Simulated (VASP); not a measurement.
# ScAl3As4 (P3m1) in VASP: further runs, part 2 of 2

VASP 6.6.1. The steps go on from the part before.

### 3 Single point, PBE (20.53 Å³/atom)

Contents of INCAR:

```
ALGO = Normal
EDIFF = 1E-6
ENCUT = 520
GGA = PE
ISIF = 2
ISMEAR = 0
LASPH = True
LCHARG = False
LREAL = False
LWAVE = False
NBANDS = 30
NELM = 80
PREC = Accurate
SIGMA = 0.02
```

Contents of KPOINTS:

```
k-points
0
Gamma
  12 12 2
```

Contents of POSCAR:

```
ScAl3As4
1.0
    3.8249046174      0.0000000000      0.0000000000
   -1.9124523087      3.3124645658      0.0000000000
    0.0000000000      0.0000000000     12.9633386563
Sc Al As
1 3 4
Direct
    0.0000000000      0.0000000000      0.0902715417
    0.0000000000      0.0000000000      0.3181293731
    0.6666666667      0.3333333333      0.5657545430
    0.3333333333      0.6666666667      0.8131195988
    0.6666666667      0.3333333333      0.2354280006
    0.0000000000      0.0000000000      0.4996124350
    0.6666666667      0.3333333333      0.7473921797
    0.3333333333      0.6666666667      0.9932923283
```

Potentials or basis: VASP PAW PBE potentials, release 64 (Sc_sv, Al, As).

Launch:

```console
> cat potpaw_PBE.64/Sc_sv/POTCAR potpaw_PBE.64/Al/POTCAR potpaw_PBE.64/As/POTCAR > POTCAR
> mpirun -np 1 vasp_std > vasp.out
```

OUTCAR:

```text
EDIFF = 1E-6
   ENCUT = 520
   GGA = PE
   ISIF = 2
   ISMEAR = 0
   LASPH = True
   LREAL = False
   NELM = 80
   PREC = Accurate

 ion  position               nearest neighbor table
   1  0.000  0.000  0.090-   8 2.54   8 2.54   8 2.54   5 2.90   5 2.90   5 2.90   2 2.95
   2  0.000  0.000  0.318-   6 2.35   5 2.45   5 2.45   5 2.45   1 2.95
   3  0.667  0.333  0.566-   7 2.35   6 2.37   6 2.37   6 2.37
   4  0.333  0.667  0.813-   8 2.34   7 2.37   7 2.37   7 2.37
   5  0.667  0.333  0.235-   2 2.45   2 2.45   2 2.45   1 2.90   1 2.90   1 2.90
   6  0.000  0.000  0.500-   2 2.35   3 2.37   3 2.37   3 2.37
   7  0.667  0.333  0.747-   3 2.35   4 2.37   4 2.37   4 2.37
   8  0.333  0.667  0.993-   4 2.34   1 2.54   1 2.54   1 2.54

  LATTYP: Found a hexagonal cell.
 ALAT       =     3.8249046174
 C/A-ratio  =     3.3891926605

  Lattice vectors:

 A1 = (   3.8249046174,   0.0000000000,   0.0000000000)
 A2 = (  -1.9124523087,   3.3124645658,   0.0000000000)
 A3 = (   0.0000000000,   0.0000000000,  12.9633386563)

Analysis of symmetry for initial positions (statically):
=====================================================================
 Subroutine PRICEL returns:
 Original cell was already a primitive cell.

 Routine SETGRP: Setting up the symmetry group for a
 hexagonal supercell.

 Subroutine GETGRP returns: Found  6 space group operations
 (whereof  6 operations were pure point group operations)
 out of a pool of 24 trial point group operations.

The static configuration has the point symmetry C_3v.

Analysis of symmetry for dynamics (positions and initial velocities):
=====================================================================
 Subroutine PRICEL returns:
 Original cell was already a primitive cell.

 Routine SETGRP: Setting up the symmetry group for a
 hexagonal supercell.

 Subroutine GETGRP returns: Found  6 space group operations
 (whereof  6 operations were pure point group operations)
 out of a pool of 24 trial point group operations.

The dynamic configuration has the point symmetry C_3v.

 Subroutine INISYM returns: Found  6 space group operations
 (whereof  6 operations are pure point group operations),
 and found     1 'primitive' translations

----------------------------------------------------------------------------------------

                                     Primitive cell

  volume of cell :     164.2437

  direct lattice vectors                    reciprocal lattice vectors
     3.824904617  0.000000000  0.000000000     0.261444428  0.150945011  0.000000000
    -1.912452309  3.312464566  0.000000000     0.000000000  0.301890022  0.000000000
     0.000000000  0.000000000 12.963338656     0.000000000  0.000000000  0.077140621

  length of vectors
     3.824904617  3.824904617 12.963338656     0.301890022  0.301890022  0.077140621

  position of ions in fractional coordinates (direct lattice)
     0.000000000  0.000000000  0.090271542
     0.000000000  0.000000000  0.318129373
[... 33 lines left out ...]
  Length of vectors
     0.025157502  0.025157502  0.038570311

  Shift w.r.t. Gamma in fractional coordinates (k-lattice)
     0.000000000  0.000000000  0.000000000

 Subroutine IBZKPT returns following result:
 ===========================================

 Found     38 irreducible k-points:

 Following reciprocal coordinates:
            Coordinates               Weight
  0.000000  0.000000  0.000000      1.000000
  0.083333  0.000000  0.000000      6.000000
  0.166667  0.000000  0.000000      6.000000
  0.250000  0.000000  0.000000      6.000000
  0.333333  0.000000  0.000000      6.000000
  0.416667 -0.000000  0.000000      6.000000
[... 16 lines left out ...]
  0.250000  0.000000  0.500000      6.000000
  0.333333  0.000000  0.500000      6.000000
 [... further k-points ...]
   k-points           NKPTS =     38   k-points in BZ     NKDIM =     38   number of bands    NBANDS=     30
   number of dos      NEDOS =    301   number of ions     NIONS =      8
   total plane-waves  NPLWV =  75264
   dimension x,y,z NGX =    28 NGY =   28 NGZ =   96
   dimension x,y,z NGXF=    56 NGYF=   56 NGZF=  192
   ions per type =               1   3   4
   NGX,Y,Z   is equivalent  to a cutoff of  12.17, 12.17, 12.31 a.u.
   NGXF,Y,Z  is equivalent  to a cutoff of  24.34, 24.34, 24.62 a.u.
 SYSTEM =  unknown system
   PREC   = accura    normal or accurate (medium, high low for compatibility)
   ISTART =      0    job   : 0-new  1-cont  2-samecut
   ICHARG =      2    charge: 1-file 2-atom 10-const
   ISPIN  =      1    spin polarized calculation?
   LNONCOLLINEAR =      F non collinear calculations
   LSORBIT =      F    spin-orbit coupling
   LASPH  =      T    aspherical Exc in radial PAW
   ENCUT  =  520.0 eV  38.22 Ry    6.18 a.u.   7.11  7.11 24.10*2*pi/ulx,y,z
   NELM   =     80;   NELMIN=  2; NELMDL= -5     # of ELM steps
   EDIFF  = 0.1E-05   stopping-criterion for ELM
   LREAL  =      F    real-space projection
   EDIFFG = 0.1E-04   stopping-criterion for IOM
   NSW    =      0    number of steps for IOM
   IBRION =     -1    ionic relax: 0-MD 1-quasi-New 2-CG
   NFREE  =      0    steps in history (QN), initial steepest desc. (CG)
   ISIF   =      2    stress and relaxation
   ISYM   =      2    0-nonsym 1-usesym 2-fastsym
   POTIM  = 0.5000    time-step for ionic-motion
   TEBEG  =    0.0;   TEEND  =   0.0 temperature during run
   PSTRESS=    0.0 pullay stress
   NELECT =      40.0000    total number of electrons
   NUPDOWN=      -1.0000    fix difference up-down
   EMIN   =  10.00;   EMAX   =-10.00  energy-range for DOS
   EFERMI =   0.00;   METHOD = LEGACY
   ISMEAR =     0;   SIGMA  =   0.02  broadening in eV -4-tet -1-fermi 0-gaus
   EFERMI_NEDOS =   21; number of points for ismear=-14 and -15
   IALGO  =     38    algorithm
   IMIX   =      4    mixing-type and parameters
     AMIX     =   0.40;   BMIX     =  1.00
     AMIX_MAG =   1.60;   BMIX_MAG =  1.00
  volume/ion in A,a.u.               =      20.53       138.55
  Fermi-wavevector in a.u.,A,eV,Ry     =   1.022348  1.931957 14.220737  1.045195
  Thomas-Fermi vector in A             =   2.156022
   LORBIT       =      0    0 simple, 1 ext, 2 COOP (PROOUT), +10 PAW based schemes
   GGA     = PE    functional components
   LHFCALC =     F    Hartree Fock is set to
   AEXX    =    0.0000 exact exchange contribution
   IVDW    =     0    specifies the selected vdW correction
   LEPSILON=     F    determine dielectric tensor
   LRPA    =     F    only Hartree local field effects (RPA)
 non-spin polarized calculation
 Gauss-broadening in eV      SIGMA  =   0.02
  energy-cutoff  :      520.00
  volume of cell :      164.24
 maximum number of plane-waves:      4444
   NGX = 15   NGY = 15   NGZ = 49

 number of electron      40.0000001 magnetization

 Free energy of the ion-electron system (eV)
  ---------------------------------------------------
  ext. energy  EPLUGINS =         0.00000000
  ---------------------------------------------------
  free energy    TOTEN  =       -40.12793562 eV

  energy without entropy =      -40.12793562  energy(sigma->0) =      -40.12793562

 E-fermi :   5.3724     XC(G=0):  -9.6603

 val. band max:        5.1347009294   @ k =   0.0000   0.0000   0.0000
 cond. band min:       5.6354252558   @ k =   0.5000   0.0000   0.5000
 fundamental gap:      0.5007243263
 Fermi energy:         5.3723670134

 k-point     1 :       0.0000    0.0000    0.0000
  band No.  band energies     occupation
      1     -44.0369      2.00000
      2     -22.7910      2.00000
      3     -22.6496      2.00000
      4     -22.6496      2.00000
      5      -7.8231      2.00000
      6      -7.2419      2.00000
[... 781 lines left out ...]
     29       8.9413      0.00000
     30       9.3204      0.00000

 [... further k-points ...]
[... 5 lines left out ...]
  --------------------------------------------------------------------------------------
  -------------------------------------------------------------------------------------
  Total       11.3466672     11.3466672     11.3679163     -0.0000000      0.0000000     -0.0000000
  in kB      110.6853599    110.6853600    110.8926428     -0.0000000      0.0000000     -0.0000000
  external PRESSURE =     110.7544542 kB  Pullay stress =       0.0000000 kB

 VOLUME and BASIS-vectors are now :
 -----------------------------------------------------------------------------
  energy-cutoff  :      520.00
  volume of cell :      164.24
      direct lattice vectors                 reciprocal lattice vectors
     3.824904617  0.000000000  0.000000000     0.261444428  0.150945011  0.000000000
    -1.912452309  3.312464566  0.000000000     0.000000000  0.301890022  0.000000000
     0.000000000  0.000000000 12.963338656     0.000000000  0.000000000  0.077140621

 POSITION                                       TOTAL-FORCE (eV/Angst)
 -----------------------------------------------------------------------------------
      0.00000      0.00000      1.17022         0.000000     -0.000000      0.030253
      0.00000      0.00000      4.12402         0.000000     -0.000000      0.000538
      1.91245      1.10415      7.33407        -0.000000      0.000000      0.003533
     -0.00000      2.20831     10.54074        -0.000000     -0.000000      0.000895
      1.91245      1.10415      3.05193         0.000000      0.000000     -0.007862
      0.00000      0.00000      6.47665         0.000000     -0.000000     -0.003436
      1.91245      1.10415      9.68870         0.000000     -0.000000     -0.001820
     -0.00000      2.20831     12.87638        -0.000000     -0.000000     -0.022100
 -----------------------------------------------------------------------------------
    total drift:                               -0.000001      0.000000      0.000305

  FREE ENERGIE OF THE ION-ELECTRON SYSTEM (eV)
  ---------------------------------------------------
  free  energy   TOTEN  =       -40.1279356225 eV

  energy  without entropy=      -40.1279356225  energy(sigma->0) =      -40.12793562
```

Wall time 3 min (1 thread of Intel Xeon Platinum 8259CL at 2.50GHz (Skylake/Cascade Lake), shared host); peak memory 0.37 GiB.

What came out:

```yaml
Free_energy: -40.1279 eV
Pressure: 11.1 GPa
Largest_force: 0.030 eV/Å
Band_gap_on_the_k_mesh: 0.50 eV (least direct gap 0.94 eV)
```

Forces on the atoms (eV/Å):
```
Sc   0.000  0.000  0.030
Al   0.000  0.000  0.001
Al   0.000  0.000  0.004
Al   0.000  0.000  0.001
As   0.000  0.000 -0.008
As   0.000  0.000 -0.003
As   0.000  0.000 -0.002
As   0.000  0.000 -0.022
```

Caveat: the cell stands under pressure; semilocal functionals underestimate gaps, and a narrow one can read as zero.

### 4 Single point, PBE (21.23 Å³/atom)

This run uses another cell than the first one, of 21.23 Å³/atom.

Contents of INCAR:

```
SYSTEM = ScAl3As4
PREC = Accurate ; ENCUT = 520
EDIFF = 1E-6 ; ISMEAR = 0
SIGMA = 0.02 ; LREAL = .FALSE.
LASPH = .TRUE. ; NELM = 80
ALGO = Normal ; ISIF = 2
LWAVE = .FALSE. ; LCHARG = .TRUE.
GGA = PE ; LELF = .TRUE.
LVHAR = .TRUE. ; NBANDS = 30
```

Contents of KPOINTS:

```
regular mesh
0
G
  12 12 2
  0 0 0
```

Contents of POSCAR:

```
ScAl3As4
1.0
    3.8733290650      0.0000000000      0.0000000000
   -1.9366645325      3.3544013675      0.0000000000
    0.0000000000      0.0000000000     13.0721799132
Sc Al As
1 3 4
Direct
    0.0000000000      0.0000000000      0.0891745161
    0.0000000000      0.0000000000      0.3180676954
    0.6666666667      0.3333333333      0.5655532740
    0.3333333333      0.6666666667      0.8128577228
    0.6666666667      0.3333333333      0.2362179102
    0.0000000000      0.0000000000      0.5000245222
    0.6666666667      0.3333333333      0.7476383780
    0.3333333333      0.6666666667      0.9934659814
```

Launch:

```console
> cat potpaw_PBE.64/Sc_sv/POTCAR potpaw_PBE.64/Al/POTCAR potpaw_PBE.64/As/POTCAR > POTCAR
> mpirun -np 1 vasp_std > vasp.out
```

Run time: 4.1 min. Hardware: 1 thread of Intel Xeon Platinum 8259CL at 2.50GHz (Skylake/Cascade Lake), shared host; peak memory 0.38 GiB.

It converged, with:

```
Free energy            : -40.4538 eV
Pressure               : 7.7 GPa
Largest force          : 0.029 eV/Å
Band gap on the k mesh : 0.59 eV (least direct gap 1.00 eV)
```

Forces on the atoms (eV/Å):
```
Sc   0.000  0.000  0.029
Al   0.000  0.000  0.001
Al   0.000  0.000  0.002
Al   0.000  0.000  0.000
As   0.000  0.000 -0.008
As   0.000  0.000 -0.002
As   0.000  0.000  0.000
As   0.000  0.000 -0.021
```

Levels at points of the mesh, in eV from the valence-band top:
| k point | band 16 | band 17 | band 18 | band 19 | band 20 | band 21 | band 22 | band 23 | band 24 | band 25 |
| --- | --- | --- | --- | --- | --- | --- | --- | --- | --- | --- |
| (0.00, 0.00, 0.00) | -0.58 | -0.58 | -0.55 | 0.00 | 0.00 | 1.05 | 1.90 | 1.90 | 2.18 | 2.42 |
| (0.50, 0.00, 0.00) | -2.27 | -1.93 | -1.65 | -1.64 | -0.44 | 0.61 | 1.22 | 1.49 | 2.21 | 2.90 |
| (0.00, 0.00, 0.50) | -1.07 | -0.49 | -0.49 | -0.06 | -0.06 | 1.00 | 1.90 | 1.90 | 2.41 | 2.80 |
| (0.50, 0.00, 0.50) | -2.23 | -2.20 | -2.12 | -1.69 | -0.41 | 0.59 | 1.57 | 1.85 | 2.16 | 2.74 |

Caveat: the cell stands under pressure; semilocal functionals underestimate gaps, and a narrow one can read as zero. A k mesh can miss the band edges.

### 5 Single point, PBE (21.93 Å³/atom)

This run uses another cell than the first one, of 21.93 Å³/atom.

Contents of INCAR:

```
SYSTEM = ScAl3As4
PREC     = Accurate       ! precision mode
ENCUT    = 520            ! plane-wave cutoff, eV
EDIFF    = 1E-6           ! SCF threshold, eV
ISMEAR   = 0              ! smearing method
SIGMA    = 0.02           ! smearing width, eV
LREAL    = .False.        ! projectors in reciprocal space
LASPH    = .True.         ! aspherical terms in the spheres
NELM     = 80             ! most SCF steps
ALGO     = Normal         ! electronic algorithm
ISIF     = 2              ! what is computed and relaxed
LWAVE    = .False.        ! write WAVECAR
LCHARG   = .False.        ! write CHGCAR
GGA      = PE             ! functional
NBANDS   = 30             ! bands
```

Contents of KPOINTS:

```
regular mesh
0
Gamma
  12 12 2
  0 0 0
```

Contents of POSCAR:

```
ScAl3As4
1.0
    3.9197717909      0.0000000000      0.0000000000
   -1.9598858955      3.3946219479      0.0000000000
    0.0000000000      0.0000000000     13.1850475688
Sc Al As
1 3 4
Direct
    0.0000000000      0.0000000000      0.0880900918
    0.0000000000      0.0000000000      0.3180596008
    0.6666666667      0.3333333333      0.5654170502
    0.3333333333      0.6666666667      0.8126637588
    0.6666666667      0.3333333333      0.2370019084
    0.0000000000      0.0000000000      0.5003604789
    0.6666666667      0.3333333333      0.7478256103
    0.3333333333      0.6666666667      0.9935815008
```

Launch:

```console
> cat potpaw_PBE.64/Sc_sv/POTCAR potpaw_PBE.64/Al/POTCAR potpaw_PBE.64/As/POTCAR > POTCAR
> mpirun -np 1 vasp_std > vasp.out
```

It took 4.2 min on 1 thread of Intel Xeon Platinum 8259CL at 2.50GHz (Skylake/Cascade Lake), shared host; peak memory 0.38 GiB.

The run converged. Its results:

```yaml
Free_energy: -40.6700 eV
Pressure: 4.8 GPa
Largest_force: 0.024 eV/Å
Band_gap_on_the_k_mesh: 0.66 eV (least direct gap 1.01 eV)
```

Forces in eV/Å, atoms in the order of the input:
```
Sc   0.000  0.000  0.024
Al   0.000  0.000 -0.004
Al   0.000  0.000 -0.002
Al   0.000  0.000 -0.005
As   0.000  0.000 -0.004
As   0.000  0.000  0.004
As   0.000  0.000  0.003
As   0.000  0.000 -0.015
```

Levels at points of the mesh, in eV from the valence-band top:
| k point | band 17 | band 18 | band 19 | band 20 | band 21 | band 22 | band 23 | band 24 |
| --- | --- | --- | --- | --- | --- | --- | --- | --- |
| (0.00, 0.00, 0.00) | -0.55 | -0.48 | 0.00 | 0.00 | 1.03 | 1.92 | 1.92 | 2.04 |
| (0.50, 0.00, 0.00) | -1.81 | -1.56 | -1.56 | -0.41 | 0.68 | 1.27 | 1.54 | 2.21 |
| (0.00, 0.00, 0.50) | -0.46 | -0.46 | -0.06 | -0.06 | 0.95 | 1.92 | 1.92 | 2.30 |
| (0.50, 0.00, 0.50) | -2.07 | -2.01 | -1.61 | -0.38 | 0.66 | 1.63 | 1.88 | 2.19 |

Caveat: the cell stands under pressure; semilocal functionals underestimate gaps, and a narrow one can read as zero.

### 6 Overview

| task | cell | cutoff (eV) | gap on the mesh (eV) | pressure (GPa) | largest force (eV/Å) |
| --- | --- | --- | --- | --- | --- |
| relaxation of shape and atoms at fixed volume | relaxed from a = 3.830, b = 3.830, c = 12.927 Å, angles 90.0, 90.0, 120.0°, 8 atoms, atomic positions A | 600 | 0.49 | 11.1 | 0.01 |
| single point | a = 3.825, b = 3.825, c = 12.963 Å, angles 90.0, 90.0, 120.0°, 8 atoms, atomic positions B | 520 | 0.50 | 11.1 | 0.03 |
| single point | a = 3.873, b = 3.873, c = 13.072 Å, angles 90.0, 90.0, 120.0°, 8 atoms, atomic positions A | 520 | 0.59 | 7.7 | 0.03 |
| single point | a = 3.920, b = 3.920, c = 13.185 Å, angles 90.0, 90.0, 120.0°, 8 atoms, atomic positions C | 520 | 0.66 | 4.8 | 0.02 |

Alike in all rows: level PBE; potentials or basis VASP PAW PBE potentials, release 64 (Sc_sv, Al, As); no spin polarisation; k mesh 12 × 12 × 2; smearing gaussian 0.02 eV.

Caveats: semilocal functionals underestimate gaps, and a narrow one can read as zero; the cell stands under pressure (at least some runs).

Absolute energies hang on the potentials; compare differences alone.
